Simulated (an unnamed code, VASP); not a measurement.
## Hf27BCl3O54: VASP beside the unnamed code

```
CELL_PARAMETERS angstrom
10.77631 0.00000 0.00000
5.38815 9.33256 0.00000
0.00000 0.00000 22.83235
ATOMIC_POSITIONS crystal
Hf 0.11111 0.11111 0.14161
Hf 0.44444 0.11111 0.14161
Hf 0.77778 0.11111 0.14161
Hf 0.11111 0.44444 0.14161
Hf 0.44444 0.44444 0.14161
Hf 0.77778 0.44444 0.14161
Hf 0.11111 0.77778 0.14161
Hf 0.44444 0.77778 0.14161
Hf 0.77778 0.77778 0.14161
Hf 0.88710 0.22147 0.26712
Hf 0.22401 0.22187 0.26649
Hf 0.55205 0.22931 0.26717
Hf 0.88958 0.55169 0.26678
Hf 0.22633 0.55341 0.26780
Hf 0.55330 0.55416 0.27046
Hf 0.89091 0.88790 0.26942
Hf 0.22347 0.88620 0.26648
Hf 0.55543 0.88830 0.26919
Hf 0.00432 0.00321 0.39591
Hf 0.33483 0.99835 0.39496
Hf 0.65697 0.02065 0.39140
Hf 0.99466 0.34336 0.39150
Hf 0.31973 0.32486 0.39809
Hf 0.68358 0.32902 0.39881
Hf 0.98919 0.67212 0.39866
Hf 0.32643 0.68365 0.39702
Hf 0.67291 0.67032 0.39763
O 0.11740 0.10215 0.42896
O 0.44435 0.10003 0.42621
O 0.79117 0.09829 0.42487
O 0.09974 0.44766 0.42639
O 0.58409 0.37397 0.47499
O 0.78676 0.44921 0.42670
O 0.09412 0.78911 0.42355
O 0.45245 0.78704 0.42516
O 0.79241 0.74707 0.43863
O 0.88889 0.22222 0.17372
O 0.22222 0.22222 0.17372
O 0.55556 0.22222 0.17372
O 0.88889 0.55556 0.17372
O 0.22222 0.55556 0.17372
O 0.55556 0.55556 0.17372
O 0.88889 0.88889 0.17372
O 0.22222 0.88889 0.17372
O 0.55556 0.88889 0.17372
O 0.99764 0.99699 0.30364
O 0.33857 0.99851 0.30245
O 0.65425 0.02264 0.29940
O 0.00070 0.33345 0.29871
O 0.33056 0.33349 0.29908
O 0.66958 0.33051 0.29852
O 0.02600 0.65647 0.30569
O 0.32969 0.66840 0.29821
O 0.65653 0.66067 0.30289
O 0.11235 0.10793 0.23636
O 0.44200 0.11035 0.23428
O 0.78240 0.10827 0.23465
O 0.10895 0.44548 0.23457
O 0.44451 0.44525 0.23467
O 0.77912 0.44469 0.23540
O 0.10815 0.78145 0.23452
O 0.44305 0.78065 0.23538
O 0.78059 0.77583 0.24064
O 0.89327 0.22426 0.36251
O 0.21862 0.22361 0.36220
O 0.54338 0.24382 0.37075
O 0.88653 0.56171 0.35750
O 0.27074 0.53095 0.37739
O 0.53969 0.54157 0.36921
O 0.86531 0.87753 0.35972
O 0.22605 0.88567 0.36163
O 0.58109 0.88214 0.36076
O 0.00000 0.00000 0.10949
O 0.33333 0.00000 0.10949
O 0.66667 0.00000 0.10949
O 0.00000 0.33333 0.10949
O 0.33333 0.33333 0.10949
O 0.66667 0.33333 0.10949
O 0.00000 0.66667 0.10949
O 0.33333 0.66667 0.10949
O 0.66667 0.66667 0.10949
B 0.48998 0.42066 0.51924
Cl 0.35041 0.63518 0.50895
Cl 0.35327 0.34765 0.51088
Cl 0.54795 0.39600 0.59452
```

Alike in both runs: task single point; functional PBE; k mesh 1 × 1 × 1; occupations gaussian, width 0.03 eV; no spin polarisation.

|  | VASP | unnamed code |
| --- | --- | --- |
| version | VASP 6.6.1 | unnamed code |
| potentials or method | VASP PAW PBE potentials, release 64 (Hf_pv, O, B, Cl) | scalar-relativistic, plane waves, PAW |
| plane-wave cutoff (eV) | 520 | 420 |
| valence electrons in the cell | 618 | 1050 |

The unnamed code gave:

```
rms of the force components (eV/Å) : 0.154
```

Task: Estimate VASP's values.

Result: rms of the force components (eV/Å): 0.158.

Atom by atom the forces differ by 0.053 eV/Å (rms over components). With one functional, cell and mesh, what is left measures potentials, basis and numerics. VASP's potentials hold 618 valence electrons a cell and the unnamed code's 1050, so a difference there can come from the potentials and not from the codes.

Neither program's run includes spin-orbit coupling.

Cost of the runs:

- unnamed code: 2.6 s of wall time on 1 NVIDIA H100 GPU, with 4 threads of an AMD EPYC 7R13 (Zen 3).

Each run was timed once on a host shared with other jobs, which can slow it. A time includes anything else that the run computed. The unnamed code was a development build. These times show the scale of the cost.
